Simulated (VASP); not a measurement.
**H: relaxation of cell and atoms with r2SCAN**

H:

```
CELL_PARAMETERS angstrom
1.64853 -2.73169 0.00000
1.64853 2.73169 0.00000
0.00000 0.00000 6.31377
ATOMIC_POSITIONS crystal
H 0.56781 0.43219 0.99951
H 0.43219 0.56781 0.00049
H 0.43219 0.56781 0.49951
H 0.56781 0.43219 0.50049
```

- Program: VASP 6.6.1
- Task: relaxation of cell and atoms
- Functional: r2SCAN
- Potentials or basis: VASP PAW PBE potentials, release 64 (H_h)
- Cutoff: 1350 eV
- k mesh: 8 × 8 × 4
- Occupations: gaussian, width 0.02 eV
- Spin: no spin polarisation
- Dipole correction: no
- Further INCAR settings: ALGO = Normal; EDIFF = 1e-07; IBRION = 2; EDIFFG = -0.01; NSW = 100; ISIF = 3

```json
{
 "Relaxed volume": "17.98 Å³/atom",
 "Relaxed cell": "a = 3.437 Å, b = 3.437 Å, c = 6.859 Å, α = 90.00°, β = 90.00°, γ = 117.45°",
 "Space group after relaxing (to 0.1 Å)": "Cmmm (No. 65)",
 "Energy gained by relaxing": "3.0 meV/atom",
 "Ionic steps": "11",
 "Pressure after relaxing": "0.1 GPa",
 "Largest force after relaxing": "0.006 eV/Å",
 "Band gap on the k mesh": "9.64 eV"
}
```

Forces on the atoms (eV/Å):
```
H    0.000 -0.006  0.000
H    0.000  0.006  0.000
H    0.000  0.006  0.000
H    0.000 -0.006  0.000
```

Step by step:
| step | energy change (eV) | largest force (eV/Å) | pressure (GPa) | volume (Å³) |
| --- | --- | --- | --- | --- |
| 1 | 0.0000 | 0.0080 | 0.23 | 56.87 |
| 2 | -0.0002 | 0.0490 | 0.15 | 57.03 |
| 3 | -0.0002 | 0.0739 | 0.12 | 57.11 |
| 4 | -0.0002 | 0.0738 | 0.12 | 57.14 |
| 5 | -0.0004 | 0.0739 | 0.11 | 57.25 |
| 6 | -0.0007 | 0.0740 | 0.11 | 57.47 |
| 7 | -0.0012 | 0.0740 | 0.10 | 57.90 |
| 8 | -0.0023 | 0.0735 | 0.09 | 58.77 |
| 9 | -0.0043 | 0.0704 | 0.07 | 60.54 |
| 10 | -0.0075 | 0.0561 | 0.05 | 64.18 |
| 11 | -0.0119 | 0.0062 | 0.07 | 71.91 |

Final structure:
```cif
data_structure
_symmetry_space_group_name_H-M 'P 1'
_symmetry_Int_Tables_number 1
_cell_length_a 3.4370
_cell_length_b 3.4370
_cell_length_c 6.8591
_cell_angle_alpha 90.000
_cell_angle_beta 90.000
_cell_angle_gamma 117.447
_cell_volume 71.91
loop_
_atom_site_label
_atom_site_type_symbol
_atom_site_fract_x
_atom_site_fract_y
_atom_site_fract_z
_atom_site_occupancy
H1 H 0.56307 0.43693 0.99932 1
H2 H 0.43693 0.56307 0.00068 1
H3 H 0.43693 0.56307 0.49932 1
H4 H 0.56307 0.43693 0.50068 1
```

Levels at points of the mesh, in eV from the valence-band top:
```tsv
k point	band 1	band 2	band 3	band 4	band 5	band 6
(0.00, 0.00, 0.00)	-1.20	-0.78	10.59	12.69	16.62	16.94
(0.50, 0.00, 0.00)	-0.47	-0.17	10.49	12.36	13.99	15.61
(0.50, 0.50, 0.00)	-0.29	0.00	9.64	11.19	14.46	15.70
(0.00, 0.00, 0.50)	-1.00	-1.00	11.63	11.63	16.90	16.90
(0.50, 0.00, 0.50)	-0.33	-0.33	11.17	11.17	15.16	15.16
(0.50, 0.50, 0.50)	-0.15	-0.15	10.25	10.25	15.42	15.42
```

Wall time 22 min on 1 thread of Intel(R) Xeon(R) 6975P-C (Granite Rapids), with other jobs on the host, peak memory 0.42 GiB.

Caveat: the volume moved by over 15 % at a fixed basis, so the end points are rough; the PAW data sets were made with another functional, which shifts forces and pressure a little. A k mesh can miss the band edges.
